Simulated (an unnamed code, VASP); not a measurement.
Nb3Sn in VASP and in the unnamed code

```
Nb Sn
1.0
     5.32151    0.00000    0.00000
     0.00000    5.32151    0.00000
     0.00000    0.00000    5.32151
Nb Sn
6 2
Cartesian
  1.3304 0.0000 2.6608
  2.6608 3.9911 0.0000
  3.9911 0.0000 2.6608
  2.6608 1.3304 0.0000
  0.0000 2.6608 3.9911
  0.0000 2.6608 1.3304
  0.0000 0.0000 0.0000
  2.6608 2.6608 2.6608
```

Alike in both runs: functional PBE; k mesh 8 × 8 × 8; occupations fermi-dirac, width 0.15 eV; no spin polarisation.

The unnamed code relaxed the structure, and its values are those at the end. VASP's run is a single point on that final structure, the one shown.

|  | VASP | unnamed code |
| --- | --- | --- |
| version | VASP 6.6.1 | unnamed code |
| potentials or method | VASP PAW PBE potentials, release 64 (Nb_sv, Sn_d) | scalar-relativistic, plane waves, PAW |
| plane-wave cutoff (eV) | 500 | 600 |
| valence electrons in the cell | 106 | 106 |

```tsv
	VASP	unnamed code	unnamed code less VASP
gap on the k mesh at the Fermi level (eV)	none	none	-
pressure (GPa)	-0.2	0.0	+0.25
```

A gap of «none» marks a metal or a gap that the smearing closes. With one functional, cell and mesh, what is left measures potentials, basis and numerics.

Run times:

- unnamed code: 143 s of wall time on 2 threads of an Intel Xeon at 2.5 GHz (Skylake/Cascade Lake), started by `dft run input.yaml --threads 2 --pin off --max-ram 5120MiB --backend cpu --events-out ev --progress --plain --runs-dir out`.

Each time is that of a single run on a shared host, so it is rough. The unnamed code's time covers its whole relaxation, of 4 steps. The unnamed code was a development build.
